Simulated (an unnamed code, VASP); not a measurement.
**Two plane-wave programs on Zr3W4Se**

File INCAR:

```
ALGO = Normal ; EDIFF = 1E-6
ENCUT = 520 ; GGA = PE
ISIF = 2 ; ISMEAR = 0
LASPH = T ; LCHARG = F
LREAL = F ; LWAVE = F
NBANDS = 59 ; NELM = 100
PREC = Accurate ; SIGMA = 0.2
```

File KPOINTS:

```
k-points
0
Gamma
  6 6 2
```

POSCAR

```
Zr3W4Se
1.0
    3.2473024364      0.0000000000      0.0000000000
    0.0000000000      3.2473024364      0.0000000000
    0.0000000000      0.0000000000     14.0884871005
Zr W Se
3 4 1
Direct
    0.0000000000      1.0000000000      0.5000000000
    0.5000000000      0.5000000000      0.8645298669
    0.5000000000      0.5000000000      0.1354701331
    1.0000000000      0.0000000000      0.2697394301
    0.5000000000      0.5000000000      0.3713693428
    0.5000000000      0.5000000000      0.6286306572
    0.0000000000      0.0000000000      0.7302605699
    0.0000000000      0.0000000000      0.0000000000
```

Input for the unnamed code:

```yaml
crystal:
  lattice:
    - [3.2473024364, 0.0, 0.0]
    - [0.0, 3.2473024364, 0.0]
    - [0.0, 0.0, 14.0884871005]
  atoms:
    - { symbol: Zr, position: [0.0, 1.0, 0.5] }
    - { symbol: Zr, position: [0.5, 0.5, 0.8645298669] }
    - { symbol: Zr, position: [0.5, 0.5, 0.1354701331] }
    - { symbol: W, position: [1.0, 0.0, 0.2697394301] }
    - { symbol: W, position: [0.5, 0.5, 0.3713693428] }
    - { symbol: W, position: [0.5, 0.5, 0.6286306572] }
    - { symbol: W, position: [0.0, 0.0, 0.7302605699] }
    - { symbol: Se, position: [0.0, 0.0, 0.0] }
basis:
  ecutwfc: 420
kpoints:
  mp_grid: { grid: [6, 6, 2] }
hamiltonian:
  xc: pbe
scf:
  occupations: { method: gaussian, width: 0.2 }
  lower_state_search: "off"
output:
  forces: true
  stress: true
  eigenvalues: true
```

Alike in both runs: task single point; functional PBE; k mesh 6 × 6 × 2; occupations gaussian, width 0.2 eV; no spin polarisation.

|  | VASP | unnamed code |
| --- | --- | --- |
| version | VASP 6.6.1 | unnamed code |
| potentials or method | VASP PAW PBE potentials, release 64 (Zr_sv, W_sv, Se) | scalar-relativistic, plane waves, PAW |
| plane-wave cutoff (eV) | 520 | 420 |
| valence electrons in the cell | 98 | 108 |

```csv
,VASP,unnamed code,unnamed code less VASP
gap on the k mesh at the Fermi level (eV),none,none,-
pressure (GPa),0.3,0.1,-0.22
"traceless stress, the component that is largest in VASP (GPa)",-0.08,-0.05,+0.025
rms of the force components (eV/Å),0.034,0.031,-0.0026
```

Atom by atom the forces differ by 0.010 eV/Å (rms over components). A gap of «none» marks a metal or a gap that the smearing closes. With one functional, cell and mesh, what is left measures potentials, basis and numerics. VASP's potentials hold 98 valence electrons a cell and the unnamed code's 108, so a difference there can come from the potentials and not from the codes.

Spin-orbit coupling is off throughout.

Time and hardware:

|  | unnamed code | VASP |
| --- | --- | --- |
| wall time | 6.5 s | not given |
| run on | 1 thread | 1 core |
| processor | Intel Xeon 6975P-C (Granite Rapids) | Intel Xeon 6975P-C (Granite Rapids) |
| launch command | `dft run input.yaml --threads 1 --pin off --max-ram 2560MiB --backend cpu --events-out ev --progress --plain --runs-dir out` | `mpirun -np 1 vasp_std > vasp.out` |

Each run was timed once on a shared host, so it is rough. A run may also have computed things that aren't shown. The unnamed code was a development build. These times show the scale of the cost.
